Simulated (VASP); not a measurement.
# Th2Te3 (P-3m1) in VASP: a series of runs

Runs on Th2Te3. Level: PBEsol. Tasks: single point, relaxation of shape and atoms at fixed volume.

Everything below comes from runs of VASP 6.6.1. Logs are shortened: lines on timing, memory, paths and dates and some standing lists are left out, and cuts for length are marked.

## 1. The cell of the first run

The structure is trigonal, space group P-3m1 (No. 164). Conventional cell: a = 4.399 Å, b = 4.399 Å, c = 10.985 Å, α = 90.00°, β = 90.00°, γ = 120.00°. Within 4.1 Å of Th (site symmetry 3m) lie 6 Te at 3.10 to 3.16 Å. Within 4.2 Å of Te (site symmetry -3m) lie 6 Th at 3.16 Å. Te (site symmetry 3m) has 3 Th at 3.10 Å within 4.1 Å.

## 2. Single point, PBEsol (36.82 Å³/atom)

INCAR

```
SYSTEM = Th2Te3
  PREC = Accurate
  ENCUT = 520
  EDIFF = 1E-7
  ISMEAR = 0
  SIGMA = 0.05
  LREAL = .False.
  LASPH = .True.
  NELM = 100
  ALGO = Normal
  ISIF = 2
  LWAVE = .False.
  LCHARG = .False.
  GGA = PS
  NBANDS = 29
```

KPOINTS

```
Automatic mesh
0
Gamma
  4 4 4
  0 0 0
```

POSCAR

```
Th2Te3
1.0
    4.3989297364      0.0000000000      0.0000000000
   -2.1994648682      3.8095849012      0.0000000000
    0.0000000000      0.0000000000     10.9847683463
Th Te
2 3
Direct
    0.3333333333      0.6666666667      0.1712976275
    0.6666666667      0.3333333333      0.8287023725
    0.0000000000      0.0000000000      0.0000000000
    0.3333333333      0.6666666667      0.6665851057
    0.6666666667      0.3333333333      0.3334148943
```

Potentials or basis: VASP PAW PBE potentials, release 64 (Th, Te).

The run is started by

```
cat potpaw_PBE.64/Th/POTCAR potpaw_PBE.64/Te/POTCAR > POTCAR
mpirun -np 1 vasp_std > vasp.out
```

OUTCAR:

```text
SYSTEM = Th2Te3
   PREC = Accurate
   ENCUT = 520
   EDIFF = 1E-7
   ISMEAR = 0
   LREAL = .False.
   LASPH = .True.
   NELM = 100
   ISIF = 2
   GGA = PS

 ion  position               nearest neighbor table
   1  0.333  0.667  0.171-   5 3.10   5 3.10   5 3.10   3 3.16   3 3.16   3 3.16
   2  0.667  0.333  0.829-   4 3.10   4 3.10   4 3.10   3 3.16   3 3.16   3 3.16
   3  0.000  0.000  0.000-   1 3.16   2 3.16   2 3.16   1 3.16   2 3.16   1 3.16
   4  0.333  0.667  0.667-   2 3.10   2 3.10   2 3.10
   5  0.667  0.333  0.333-   1 3.10   1 3.10   1 3.10

  LATTYP: Found a hexagonal cell.
 ALAT       =     4.3989297364
 C/A-ratio  =     2.4971456705

  Lattice vectors:

 A1 = (   4.3989297364,   0.0000000000,   0.0000000000)
 A2 = (  -2.1994648682,   3.8095849012,   0.0000000000)
 A3 = (   0.0000000000,   0.0000000000,  10.9847683463)

Analysis of symmetry for initial positions (statically):
=====================================================================
 Subroutine PRICEL returns:
 Original cell was already a primitive cell.

 Routine SETGRP: Setting up the symmetry group for a
 hexagonal supercell.

 Subroutine GETGRP returns: Found 12 space group operations
 (whereof 12 operations were pure point group operations)
 out of a pool of 24 trial point group operations.

The static configuration has the point symmetry D_3d.

Analysis of symmetry for dynamics (positions and initial velocities):
=====================================================================
 Subroutine PRICEL returns:
 Original cell was already a primitive cell.

 Routine SETGRP: Setting up the symmetry group for a
 hexagonal supercell.

 Subroutine GETGRP returns: Found 12 space group operations
 (whereof 12 operations were pure point group operations)
 out of a pool of 24 trial point group operations.

The dynamic configuration has the point symmetry D_3d.

 Subroutine INISYM returns: Found 12 space group operations
 (whereof 12 operations are pure point group operations),
 and found     1 'primitive' translations

----------------------------------------------------------------------------------------

                                     Primitive cell

  volume of cell :     184.0838

  direct lattice vectors                    reciprocal lattice vectors
     4.398929736  0.000000000  0.000000000     0.227328023  0.131247895  0.000000000
[... 75 lines left out ...]
   LNONCOLLINEAR =      F non collinear calculations
   LSORBIT =      F    spin-orbit coupling
   LASPH  =      T    aspherical Exc in radial PAW
   ENCUT  =  520.0 eV  38.22 Ry    6.18 a.u.   8.18  8.18 20.42*2*pi/ulx,y,z
   NELM   =    100;   NELMIN=  2; NELMDL= -5     # of ELM steps
   EDIFF  = 0.1E-06   stopping-criterion for ELM
   LREAL  =      F    real-space projection
   EDIFFG = 0.1E-05   stopping-criterion for IOM
   NSW    =      0    number of steps for IOM
   IBRION =     -1    ionic relax: 0-MD 1-quasi-New 2-CG
   NFREE  =      0    steps in history (QN), initial steepest desc. (CG)
   ISIF   =      2    stress and relaxation
   ISYM   =      2    0-nonsym 1-usesym 2-fastsym
   POTIM  = 0.5000    time-step for ionic-motion
   TEBEG  =    0.0;   TEEND  =   0.0 temperature during run
   PSTRESS=    0.0 pullay stress
   NELECT =      42.0000    total number of electrons
   NUPDOWN=      -1.0000    fix difference up-down
   EMIN   =  10.00;   EMAX   =-10.00  energy-range for DOS
[... 5 lines left out ...]
     AMIX     =   0.40;   BMIX     =  1.00
     AMIX_MAG =   1.60;   BMIX_MAG =  1.00
  volume/ion in A,a.u.               =      36.82       248.45
  Fermi-wavevector in a.u.,A,eV,Ry     =   1.000352  1.890391 13.615399  1.000704
  Thomas-Fermi vector in A             =   2.132702
   LORBIT       =      0    0 simple, 1 ext, 2 COOP (PROOUT), +10 PAW based schemes
   GGA     = PS    functional components
   LHFCALC =     F    Hartree Fock is set to
   AEXX    =    0.0000 exact exchange contribution
   IVDW    =     0    specifies the selected vdW correction
   LEPSILON=     F    determine dielectric tensor
   LRPA    =     F    only Hartree local field effects (RPA)
 non-spin polarized calculation
 Gauss-broadening in eV      SIGMA  =   0.05
  energy-cutoff  :      520.00
  volume of cell :      184.08
 maximum number of plane-waves:      5008
 NGX is ok and might be reduce to    36
   NGX = 17   NGY = 17   NGZ = 41

 number of electron      42.0000000 magnetization

 Free energy of the ion-electron system (eV)
  ---------------------------------------------------
  ext. energy  EPLUGINS =         0.00000000
  ---------------------------------------------------
  free energy    TOTEN  =       -32.08319387 eV

  energy without entropy =      -32.08023172  energy(sigma->0) =      -32.08171280

 E-fermi :   5.7873     XC(G=0):  -9.2624

 val. band max:        5.7398238526   @ k =   0.2500   0.2500   0.5000
 cond. band min:       5.8420706275   @ k =   0.2500   0.2500   0.5000
 fundamental gap:      0.1022467749
 Fermi energy:         5.7873141758

 k-point     1 :       0.0000    0.0000    0.0000
  band No.  band energies     occupation
      1     -34.5031      2.00000
      2     -34.4971      2.00000
      3     -12.8043      2.00000
      4     -12.5085      2.00000
      5     -12.3271      2.00000
      6     -12.3271      2.00000
[... 405 lines left out ...]
     28       7.3278      0.00000
     29       7.3810      0.00000

------------------------ aborting loop because EDIFF is reached ----------------------------------------

  FORCE on cell =-STRESS in cart. coord.  units (eV):
  Direction    XX          YY          ZZ          XY          YZ          ZX
  --------------------------------------------------------------------------------------
  -------------------------------------------------------------------------------------
  Total       -0.7465128     -0.7465128     -0.7199393      0.0000000      0.0000000      0.0000000
  in kB       -6.4972896     -6.4972896     -6.2660074      0.0000000      0.0000000      0.0000000
  external PRESSURE =      -6.4201956 kB  Pullay stress =       0.0000000 kB

 VOLUME and BASIS-vectors are now :
 -----------------------------------------------------------------------------
  energy-cutoff  :      520.00
  volume of cell :      184.08
      direct lattice vectors                 reciprocal lattice vectors
     4.398929736  0.000000000  0.000000000     0.227328023  0.131247895  0.000000000
    -2.199464868  3.809584901  0.000000000     0.000000000  0.262495790  0.000000000
     0.000000000  0.000000000 10.984768346     0.000000000  0.000000000  0.091035147

 POSITION                                       TOTAL-FORCE (eV/Angst)
 -----------------------------------------------------------------------------------
     -0.00000      2.53972      1.88166        -0.000000     -0.000000     -0.010298
      2.19946      1.26986      9.10310         0.000000      0.000000      0.010298
      0.00000      0.00000      0.00000        -0.000000      0.000000     -0.000000
     -0.00000      2.53972      7.32228        -0.000000     -0.000000     -0.021637
      2.19946      1.26986      3.66249        -0.000000      0.000000      0.021637
 -----------------------------------------------------------------------------------
    total drift:                               -0.000000      0.000000     -0.000000

  FREE ENERGIE OF THE ION-ELECTRON SYSTEM (eV)
  ---------------------------------------------------
  free  energy   TOTEN  =       -32.0831938686 eV

  energy  without entropy=      -32.0802317249  energy(sigma->0) =      -32.08171280
```

OSZICAR:

```text
N       E                     dE             d eps       ncg     rms          rms(c)
DAV:   1     0.388421287212E+03    0.38842E+03   -0.15932E+04   754   0.123E+03
DAV:   2     0.230360569020E+02   -0.36539E+03   -0.35834E+03  1002   0.295E+02
DAV:   3    -0.290844919937E+02   -0.52121E+02   -0.51355E+02  1010   0.108E+02
DAV:   4    -0.338987955822E+02   -0.48143E+01   -0.48080E+01  1476   0.276E+01
[... 10 lines left out ...]
DAV:  15    -0.320831931490E+02   -0.27013E-05   -0.56397E-06  1140   0.949E-03    0.276E-02
DAV:  16    -0.320831940601E+02   -0.91113E-06   -0.91227E-06  1212   0.115E-02    0.227E-02
DAV:  17    -0.320831941871E+02   -0.12697E-06   -0.58729E-07   964   0.344E-03    0.255E-02
DAV:  18    -0.320831939376E+02    0.24942E-06   -0.20704E-07   844   0.255E-03    0.796E-03
DAV:  19    -0.320831938686E+02    0.69060E-07   -0.15333E-07   772   0.206E-03
   1 F= -.32083194E+02 E0= -.32081713E+02  d E =-.296214E-02
```

It took 61 s on 1 thread of Intel Xeon 6975P-C (Granite Rapids), shared host; peak memory 0.35 GiB.

Results:

* Free energy: -32.0832 eV
* Pressure: -0.6 GPa
* Largest force: 0.022 eV/Å
* Band gap on the k mesh: 0.10 eV

Forces on the atoms (eV/Å):
```
Th   0.000  0.000 -0.010
Th   0.000  0.000  0.010
Te   0.000  0.000  0.000
Te   0.000  0.000 -0.022
Te   0.000  0.000  0.022
```

Levels at points of the mesh, in eV from the valence-band top:
| k point | band 19 | band 20 | band 21 | band 22 | band 23 | band 24 |
| --- | --- | --- | --- | --- | --- | --- |
| (0.00, 0.00, 0.00) | -1.64 | -1.64 | -0.17 | 0.21 | 0.21 | 0.97 |
| (0.50, 0.00, 0.00) | -2.09 | -1.93 | -1.00 | 0.87 | 1.01 | 1.25 |
| (0.00, 0.00, 0.50) | -1.70 | -1.70 | -0.11 | 0.22 | 0.22 | 0.87 |
| (0.50, 0.00, 0.50) | -1.88 | -1.77 | -0.87 | 0.54 | 0.96 | 1.24 |

Caveat: the PAW data sets were made with another functional, which shifts forces and pressure a little; spin-orbit coupling is left out, which moves the levels of the heavy elements; this functional lacks dispersion, which binds layers or chains, so the pressure and a relaxed spacing across them are unreliable. A k mesh can miss the band edges.

## 3. Relaxation of shape and atoms at fixed volume, PBEsol (36.82 Å³/atom)

INCAR

```
PREC     = Accurate       # precision mode
ENCUT    = 600            # plane-wave cutoff, eV
EDIFF    = 1E-6           # SCF threshold, eV
ISMEAR   = 0              # smearing method
SIGMA    = 0.05           # smearing width, eV
LREAL    = F              # projectors in reciprocal space
LASPH    = T              # aspherical terms in the spheres
NELM     = 100            # most SCF steps
ALGO     = Normal         # electronic algorithm
ISIF     = 4              # what is computed and relaxed
LWAVE    = F              # write WAVECAR
LCHARG   = F              # write CHGCAR
GGA      = PS             # functional
IBRION   = 2              # ionic algorithm
NSW      = 60             # ionic steps
EDIFFG   = -0.01          # ionic threshold
```

KPOINTS

```
regular mesh
0
Gamma
  4 4 4
```

POSCAR

```
Th2Te3
1.0
    4.3610001017      0.0000000000      0.0000000000
   -2.1805000509      3.7767368740      0.0000000000
    0.0000000000      0.0000000000     11.1766785191
Th Te
2 3
Direct
    0.3333333333      0.6666666667      0.1672401116
    0.6666666667      0.3333333333      0.8327598884
    0.0000000000      0.0000000000      0.0000000000
    0.3333333333      0.6666666667      0.6746465243
    0.6666666667      0.3333333333      0.3253534757
```

Potentials or basis: VASP PAW PBE potentials, release 64 (Th, Te).

The run is started by

```
cat potpaw_PBE.64/Th/POTCAR potpaw_PBE.64/Te/POTCAR > POTCAR
mpirun -np 1 vasp_std > vasp.out
```

OUTCAR:

```text
PREC = Accurate
   ENCUT = 600
   EDIFF = 1E-6
   ISMEAR = 0
   LREAL = F
   LASPH = T
   NELM = 100
   ISIF = 4
   GGA = PS
   IBRION = 2
   NSW = 60
   EDIFFG = -0.01

 ion  position               nearest neighbor table
   1  0.333  0.667  0.167-   5 3.08   5 3.08   5 3.08   3 3.14   3 3.14   3 3.14
   2  0.667  0.333  0.833-   4 3.08   4 3.08   4 3.08   3 3.14   3 3.14   3 3.14
   3  0.000  0.000  0.000-   1 3.14   2 3.14   2 3.14   1 3.14   2 3.14   1 3.14
   4  0.333  0.667  0.675-   2 3.08   2 3.08   2 3.08
   5  0.667  0.333  0.325-   1 3.08   1 3.08   1 3.08

  LATTYP: Found a hexagonal cell.
 ALAT       =     4.3610001017
 C/A-ratio  =     2.5628705018

  Lattice vectors:

 A1 = (   4.3610001017,   0.0000000000,   0.0000000000)
 A2 = (  -2.1805000509,   3.7767368740,   0.0000000000)
 A3 = (   0.0000000000,   0.0000000000,  11.1766785191)

Analysis of symmetry for initial positions (statically):
=====================================================================
 Subroutine PRICEL returns:
 Original cell was already a primitive cell.

 Routine SETGRP: Setting up the symmetry group for a
 hexagonal supercell.

 Subroutine GETGRP returns: Found 12 space group operations
 (whereof 12 operations were pure point group operations)
 out of a pool of 24 trial point group operations.

The static configuration has the point symmetry D_3d.

Analysis of symmetry for dynamics (positions and initial velocities):
=====================================================================
 Subroutine PRICEL returns:
 Original cell was already a primitive cell.

 Routine SETGRP: Setting up the symmetry group for a
 hexagonal supercell.

[... 109 lines left out ...]
   NELECT =      42.0000    total number of electrons
   NUPDOWN=      -1.0000    fix difference up-down
   EMIN   =  10.00;   EMAX   =-10.00  energy-range for DOS
[... 5 lines left out ...]
     AMIX     =   0.40;   BMIX     =  1.00
     AMIX_MAG =   1.60;   BMIX_MAG =  1.00
  volume/ion in A,a.u.               =      36.82       248.45
  Fermi-wavevector in a.u.,A,eV,Ry     =   1.000352  1.890391 13.615399  1.000704
  Thomas-Fermi vector in A             =   2.132702
   LORBIT       =      0    0 simple, 1 ext, 2 COOP (PROOUT), +10 PAW based schemes
   GGA     = PS    functional components
   LHFCALC =     F    Hartree Fock is set to
   AEXX    =    0.0000 exact exchange contribution
   IVDW    =     0    specifies the selected vdW correction
   LEPSILON=     F    determine dielectric tensor
   LRPA    =     F    only Hartree local field effects (RPA)
 conjugate gradient relaxation of ions
 non-spin polarized calculation
 Gauss-broadening in eV      SIGMA  =   0.05
  energy-cutoff  :      600.00
  volume of cell :      184.08
 maximum number of plane-waves:      6171
 NGX is ok and might be reduce to    36
   NGX = 17   NGY = 17   NGZ = 45

--------------------------------------- Ionic step        1  -------------------------------------------

 number of electron      42.0000002 magnetization

 Free energy of the ion-electron system (eV)
  ---------------------------------------------------
  ext. energy  EPLUGINS =         0.00000000
  ---------------------------------------------------
  free energy    TOTEN  =       -32.05956816 eV

  energy without entropy =      -32.05723726  energy(sigma->0) =      -32.05840271

------------------------ aborting loop because EDIFF is reached ----------------------------------------

  FORCE on cell =-STRESS in cart. coord.  units (eV):
  Direction    XX          YY          ZZ          XY          YZ          ZX
  --------------------------------------------------------------------------------------
  -------------------------------------------------------------------------------------
  Total        1.0528724      1.0528724      0.9717270     -0.0000000      0.0000000     -0.0000000
  in kB        9.1636978      9.1636978      8.4574471     -0.0000000      0.0000000     -0.0000000
  external PRESSURE =       8.9282809 kB  Pullay stress =       0.0000000 kB
[... 98 lines left out ...]
  FREE ENERGIE OF THE ION-ELECTRON SYSTEM (eV)
  ---------------------------------------------------
  free  energy   TOTEN  =       -32.0690906662 eV

  energy  without entropy=      -32.0637694615  energy(sigma->0) =      -32.06643006

[... ionic steps 4 to 10 ...]

--------------------------------------- Ionic step       11  -------------------------------------------

 number of electron      42.0000002 magnetization

------------------------ aborting loop because EDIFF is reached ----------------------------------------
[... 73 lines left out ...]
--------------------------------------- Ionic step       13  -------------------------------------------

 number of electron      42.0000002 magnetization

 Free energy of the ion-electron system (eV)
  ---------------------------------------------------
  ext. energy  EPLUGINS =         0.00000000
  ---------------------------------------------------
  free energy    TOTEN  =       -32.08346259 eV

  energy without entropy =      -32.08047769  energy(sigma->0) =      -32.08197014

 E-fermi :   5.7877     XC(G=0):  -9.2642

 val. band max:        5.7403268704   @ k =   0.2500   0.2500   0.5000
 cond. band min:       5.8422975047   @ k =   0.2500   0.2500   0.5000
 fundamental gap:      0.1019706343
 Fermi energy:         5.7876686701

 k-point     1 :       0.0000    0.0000    0.0000
  band No.  band energies     occupation
      1     -34.5048      2.00000
      2     -34.4990      2.00000
      3     -12.8042      2.00000
      4     -12.5102      2.00000
      5     -12.3269      2.00000
      6     -12.3269      2.00000
[... 385 lines left out ...]
  FREE ENERGIE OF THE ION-ELECTRON SYSTEM (eV)
  ---------------------------------------------------
  free  energy   TOTEN  =       -32.0834625919 eV

  energy  without entropy=      -32.0804776861  energy(sigma->0) =      -32.08197014

 reached required accuracy - stopping structural energy minimisation
```

OSZICAR:

```text
N       E                     dE             d eps       ncg     rms          rms(c)
DAV:   1     0.431666167915E+03    0.43167E+03   -0.17640E+04   650   0.160E+03
DAV:   2     0.468365190931E+02   -0.38483E+03   -0.38168E+03   866   0.356E+02
DAV:   3    -0.287593846999E+02   -0.75596E+02   -0.74444E+02   898   0.132E+02
[... 110 lines left out ...]
DAV:   2    -0.320834958716E+02    0.74989E-04   -0.14910E-03   797   0.241E-01    0.461E-02
DAV:   3    -0.320834714901E+02    0.24381E-04   -0.11403E-04   980   0.611E-02    0.313E-02
DAV:   4    -0.320834654690E+02    0.60212E-05   -0.12789E-05   996   0.200E-02    0.177E-02
DAV:   5    -0.320834625313E+02    0.29376E-05   -0.11658E-05   882   0.179E-02    0.644E-03
DAV:   6    -0.320834625919E+02   -0.60529E-07   -0.96211E-07   560   0.601E-03
  13 F= -.32083463E+02 E0= -.32081970E+02  d E =-.657041E-04
```

It took 6.7 min on 1 thread of AMD EPYC 9R45 (Zen 5), shared host; peak memory 0.35 GiB.

Results:

```
Free energy                  : -32.0835 eV
Energy gained by relaxing    : 4.8 meV/atom
Ionic steps                  : 13
Pressure after relaxing      : -0.7 GPa
Largest force after relaxing : 0.005 eV/Å
Band gap on the k mesh       : 0.10 eV
```

Forces on the atoms (eV/Å):
```
Th   0.000  0.000 -0.005
Th   0.000  0.000  0.005
Te   0.000  0.000  0.000
Te   0.000  0.000 -0.004
Te   0.000  0.000  0.004
```

The path:
```csv
step,energy change (eV),largest force (eV/Å),pressure (GPa),volume (Å³)
1,0.0000,0.2573,0.89,184.08
2,-0.0054,0.1745,0.67,184.08
3,-0.0095,0.2425,0.19,184.08
4,-0.0136,0.2097,0.03,184.08
5,-0.0214,0.1075,-0.46,184.08
6,-0.0185,0.0806,-1.36,184.08
7,-0.0232,0.0475,-0.81,184.08
8,-0.0238,0.0062,-0.72,184.08
9,-0.0238,0.0142,-0.71,184.08
10,-0.0238,0.0284,-0.67,184.08
11,-0.0238,0.0185,-0.70,184.08
12,-0.0238,0.0155,-0.70,184.08
13,-0.0239,0.0055,-0.71,184.08
```

Final structure:
```
CELL_PARAMETERS angstrom
4.39723 0.00000 0.00000
-2.19862 3.80812 0.00000
0.00000 0.00000 10.99324
ATOMIC_POSITIONS crystal
Th 0.33333 0.66667 0.17144
Th 0.66667 0.33333 0.82856
Te 0.00000 0.00000 0.00000
Te 0.33333 0.66667 0.66622
Te 0.66667 0.33333 0.33378
```

Caveat: the PAW data sets were made with another functional, which shifts forces and pressure a little; spin-orbit coupling is left out, which moves the levels of the heavy elements; this functional lacks dispersion, which binds layers or chains, so the pressure and a relaxed spacing across them are unreliable. A k mesh can miss the band edges.

(Part 1 of 2 ends here.)

The gap in the log of VASP goes by the Fermi energy; the results here count the filled bands.